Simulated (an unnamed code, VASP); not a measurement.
**One calculation of SiO2, two programs**

```xyz
6
Lattice="4.2798 0.0000 0.0000 0.0000 4.2798 0.0000 0.0000 0.0000 2.7891" Properties=species:S:1:pos:R:3 pbc="T T T"
Si    2.1399    2.1399    1.3945
Si    0.0000    0.0000    0.0000
O     2.9720    2.9720    0.0000
O     0.8321    3.4477    1.3945
O     1.3078    1.3078    0.0000
O     3.4477    0.8321    1.3945
```

Alike in both runs: task single point; functional LDA; k mesh 6 × 6 × 8; occupations gaussian, width 0.05 eV; no spin polarisation.

|  | VASP | unnamed code |
| --- | --- | --- |
| version | VASP 6.6.1 | unnamed code |
| potentials or method | VASP PAW LDA potentials, release 64 (Si, O), cutoff 520 eV | scalar-relativistic, plane waves, PAW |
| valence electrons in the cell | 32 | 32 |

```tsv
	VASP	unnamed code	unnamed code less VASP
gap on the k mesh at the Fermi level (eV)	3.93	3.93	+0.002
least direct gap on the mesh (eV)	3.93	3.93	+0.002
rms of the force components (eV/Å)	0.201	0.212	+0.0113
```

LDA's correlation is that of Perdew and Zunger in VASP and of Perdew and Wang (1992) in the unnamed code. Atom by atom the forces differ by 0.011 eV/Å (rms over components).

How long it took:

|  | VASP | unnamed code |
| --- | --- | --- |
| wall time | not given | 5.5 s |
| run on | 1 core | 2 threads |
| processor | Intel Xeon 6975P-C | Arm Neoverse N1 |
| launch command | `mpirun -np 1 vasp_std > vasp.out` | `dft run input.yaml --threads 2 --pin off --max-ram 4096MiB --backend cpu --events-out ev --progress --plain --runs-dir out` |

Each run was timed once on a host shared with other jobs, which can slow it. A time includes anything else that the run computed. The unnamed code was a development build.
